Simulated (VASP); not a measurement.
Here is a VASP 6.6.1 calculation.

The input INCAR:

```
ALGO = Normal
EDIFF = 1E-6
ENCUT = 520
GGA = PS
ISIF = 2
ISMEAR = 0
LASPH = True
LCHARG = True
LELF = True
LREAL = False
LVHAR = True
LWAVE = False
NBANDS = 24
NELM = 60
PREC = Accurate
SIGMA = 0.05
```

The input KPOINTS:

```
k-points
0
Gamma
  4 4 4
```

The input POSCAR:

```
ThBr3
1.0
    0.0000000000      3.6757275559      3.6757275559
    3.6757275559      0.0000000000      3.6757275559
    3.6757275559      3.6757275559      0.0000000000
Th Br
1 3
Direct
    0.0000000000      0.0000000000      0.0000000000
    0.5000000000      0.5000000000      0.5000000000
    0.2500000000      0.2500000000      0.2500000000
    0.7500000000      0.7500000000      0.7500000000
```

Potentials or basis: VASP PAW PBE potentials, release 64 (Th, Br).

Command:

```bash
$ cat potpaw_PBE.64/Th/POTCAR potpaw_PBE.64/Br/POTCAR > POTCAR
$ mpirun -np 1 vasp_std > vasp.out
```

What does it give for the pressure?

-2.4 GPa.

What does it give for the band gap on the k mesh?

Zero (an odd number of electrons rules out a gap without spin polarisation).

Caveat: the k points lie up to 0.37 Å⁻¹ apart, too coarse for converged energies and pressures of a metal; the PAW data sets were made with another functional, which shifts forces and pressure a little; spin-orbit coupling is left out, which moves the levels of the heavy elements; an odd number of electrons without spin polarisation forces a metal; a magnetic or distorted state may lie lower.

Timing: the PBEsol single point behind this (4 atoms in its input) took 22 s of wall time on one MPI rank of Intel Xeon 6975P-C (Granite Rapids). The host was shared, so the time is rough.
